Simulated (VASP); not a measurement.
Here is a VASP 6.6.1 calculation.

INCAR

```
PREC     = Accurate       # precision mode
ENCUT    = 520            # plane-wave cutoff, eV
EDIFF    = 1E-8           # SCF threshold, eV
ISMEAR   = -1             # smearing method
SIGMA    = 0.02           # smearing width, eV
LREAL    = False          # projectors in reciprocal space
LASPH    = True           # aspherical terms in the spheres
NELM     = 120            # most SCF steps
ALGO     = Normal         # electronic algorithm
ISIF     = 2              # what is computed and relaxed
LWAVE    = False          # write WAVECAR
LCHARG   = False          # write CHGCAR
GGA      = PE             # functional
LEFG     = True         
NBANDS   = 11             # bands
GGA_COMPAT= False
```

Contents of KPOINTS:

```
Automatic mesh
0
Gamma
  8 8 8
```

The input POSCAR:

```
MgSe
1.0
    0.0000000000      2.7255000000      2.7255000000
    2.7255000000      0.0000000000      2.7255000000
    2.7255000000      2.7255000000      0.0000000000
Mg Se
1 1
Direct
    0.0000000000      0.0000000000      0.0000000000
    0.5000000000      0.5000000000      0.5311330031
```

Potentials or basis: VASP PAW PBE potentials, release 64 (Mg, Se).

The run is started by

```sh
$ cat potpaw_PBE.64/Mg/POTCAR potpaw_PBE.64/Se/POTCAR > POTCAR
$ mpirun -np 1 vasp_std > vasp.out
```

**Question.** What does it give for the band gap on the k mesh?

**Answer.** 1.81 eV (least direct gap 2.60 eV).

**Question.** Predict the largest force.

**Answer.** 0.305 eV/Å.

**Question.** What does it give for the pressure?

**Answer.** 2.3 GPa.

Stress tensor (GPa, compression positive):
```
 2.52 -0.09  0.00
-0.09  2.52  0.00
 0.00  0.00  1.81
```

Caveat: the cell differs from its parent crystal (atom 2 (Se) moved by [0.084853, 0.084853, 0.0] A); without QUAD_EFG the Cq values of the log hold for a quadrupole moment of 1 mb, not for the nuclei. A k mesh can miss the band edges.

Run time: the VASP run behind this (2 atoms in its input) needed 69 s of wall time on one MPI rank of Intel Xeon Platinum 8375C (Ice Lake). The host was shared with other jobs.
